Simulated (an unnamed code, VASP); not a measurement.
# Two plane-wave programs on PtS2

```
CELL_PARAMETERS angstrom
3.54146 0.00000 0.00000
-1.77073 3.06699 0.00000
0.00000 0.00000 28.72000
ATOMIC_POSITIONS crystal
S 0.33333 0.66667 0.24332
S 0.66667 0.33333 0.32980
Pt 0.00000 0.00000 0.28656
```

Alike in both runs: functional PBE; dispersion D3(BJ); k mesh 12 × 12 × 1; occupations gaussian, width 0.03 eV; no spin polarisation.

The unnamed code relaxed the structure, and its values are those at the end. VASP's run is a single point on that final structure, the one shown.

|  | VASP | unnamed code |
| --- | --- | --- |
| version | VASP 6.6.1 | unnamed code |
| potentials or method | VASP PAW PBE potentials, release 64 (S, Pt) | scalar-relativistic, plane waves, PAW |
| plane-wave cutoff (eV) | 400 | 420 |
| valence electrons in the cell | 22 | 30 |

|  | VASP | unnamed code | unnamed code less VASP |
| --- | --- | --- | --- |
| gap on the k mesh at the Fermi level (eV) | 1.83 | 1.82 | -0.006 |
| least direct gap on the mesh (eV) | 1.97 | 1.97 | -0.006 |
| rms of the force components (eV/Å) | 0.018 | 0.000 | -0.0183 |

VASP's potentials hold 22 valence electrons a cell and the unnamed code's 30, so a difference there can come from the potentials and not from the codes. The unnamed code's warnings: slab cell height set, structure snapped to symmetry.

Neither program's run includes spin-orbit coupling.

Run times:

|  | unnamed code | VASP |
| --- | --- | --- |
| wall time | 9.6 s | not given |
| run on | 4 threads | 1 core |
| processor | Intel Xeon 6975P-C (Granite Rapids) | Intel Xeon Platinum 8375C (Ice Lake) |
| launch command | `dft run input.yaml --threads 4 --pin off --max-ram 12288MiB --backend cpu --events-out ev --progress --plain --runs-dir out` | `mpirun -np 1 vasp_std > vasp.out` |

Each time is that of a single run on a shared host, so it is rough. The unnamed code's time covers its whole relaxation, of 5 steps. The unnamed code was a development build.
